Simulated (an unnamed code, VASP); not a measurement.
**BN in VASP and in the unnamed code**

The input INCAR:

```
ALGO = Normal ; EDIFF = 1E-6
ENCUT = 520 ; GGA = PE
ISIF = 2 ; ISMEAR = 1
IVDW = 12 ; LASPH = True
LCHARG = False ; LREAL = False
LWAVE = False ; NBANDS = 26
NELM = 100 ; PREC = Accurate
SIGMA = 0.4
```

File KPOINTS:

```
k-points
0
Gamma
  6 6 6
```

Contents of POSCAR:

```
BN
1.0
    0.0000000000      0.0000000000      4.3321824800
    2.5032642000      3.4953158300      2.1660912400
   -2.5032642000      3.4953158300      2.1660912400
B N
4 4
Direct
    0.4961162308      0.7397059346      0.2620932251
    0.4988904757      0.2593694922      0.7494564905
   -0.0063905745      0.4992573392      0.5008134257
   -0.0000106342      0.0013255872     -0.0081118535
    0.1732955544      0.7534682271      0.2392782660
    0.1685921888      0.2553403921      0.7488553051
    0.6735226655      0.4962621036      0.5041007113
    0.6627840535     -0.0047290761      1.0035144298
```

Input for the unnamed code:

```yaml
crystal:
  lattice:
    - [0.0, 0.0, 4.33218248]
    - [2.5032642, 3.49531583, 2.16609124]
    - [-2.5032642, 3.49531583, 2.16609124]
  atoms:
    - { symbol: B, position: [0.4961162308, 0.7397059346, 0.2620932251] }
    - { symbol: B, position: [0.4988904757, 0.2593694922, 0.7494564905] }
    - { symbol: B, position: [-0.0063905745, 0.4992573392, 0.5008134257] }
    - { symbol: B, position: [-1.06342e-05, 0.0013255872, -0.0081118535] }
    - { symbol: "N", position: [0.1732955544, 0.7534682271, 0.239278266] }
    - { symbol: "N", position: [0.1685921888, 0.2553403921, 0.7488553051] }
    - { symbol: "N", position: [0.6735226655, 0.4962621036, 0.5041007113] }
    - { symbol: "N", position: [0.6627840535, -0.0047290761, 1.0035144298] }
basis:
  ecutwfc: 420
kpoints:
  mp_grid: { grid: [6, 6, 6] }
hamiltonian:
  xc: pbe
  dispersion: d3bj
scf:
  occupations: { method: cold, width: 0.4 }
output:
  forces: true
  stress: true
  eigenvalues: true
```

Change from the starting cell: all atoms moved at random (sigma 0.03 Å a component).

Alike in both runs: task single point; functional PBE; dispersion D3(BJ); k mesh 6 × 6 × 6; no spin polarisation.

|  | VASP | unnamed code |
| --- | --- | --- |
| version | VASP 6.6.1 | unnamed code |
| potentials or method | VASP PAW PBE potentials, release 64 (B, N) | scalar-relativistic, plane waves, PAW |
| plane-wave cutoff (eV) | 520 | 420 |
| occupations | methfessel-paxton of order 1, width 0.4 eV | cold, width 0.4 eV |
| valence electrons in the cell | 32 | 32 |

|  | VASP | unnamed code | unnamed code less VASP |
| --- | --- | --- | --- |
| gap on the k mesh at the Fermi level (eV) | 3.62 | 3.62 | +0.006 |
| least direct gap on the mesh (eV) | 3.88 | 3.88 | +0.005 |
| pressure (GPa) | 1.4 | 1.3 | -0.04 |
| traceless stress, the component that is largest in VASP (GPa) | 3.85 | 3.78 | -0.068 |
| rms of the force components (eV/Å) | 1.109 | 1.113 | +0.0035 |

Atom by atom the forces differ by 0.005 eV/Å (rms over components).

Cost of the runs:

- unnamed code: 23 s of wall time on 1 thread of an Intel Xeon at 2.5 GHz (Skylake/Cascade Lake), started by `dft run input.yaml --threads 1 --pin off --max-ram 2560MiB --backend cpu --events-out ev --progress --plain --runs-dir out`.

Each time is that of a single run on a host shared with other jobs, which can slow it. A run may also have computed things that aren't shown. The unnamed code was a development build. These times show the scale of the cost.
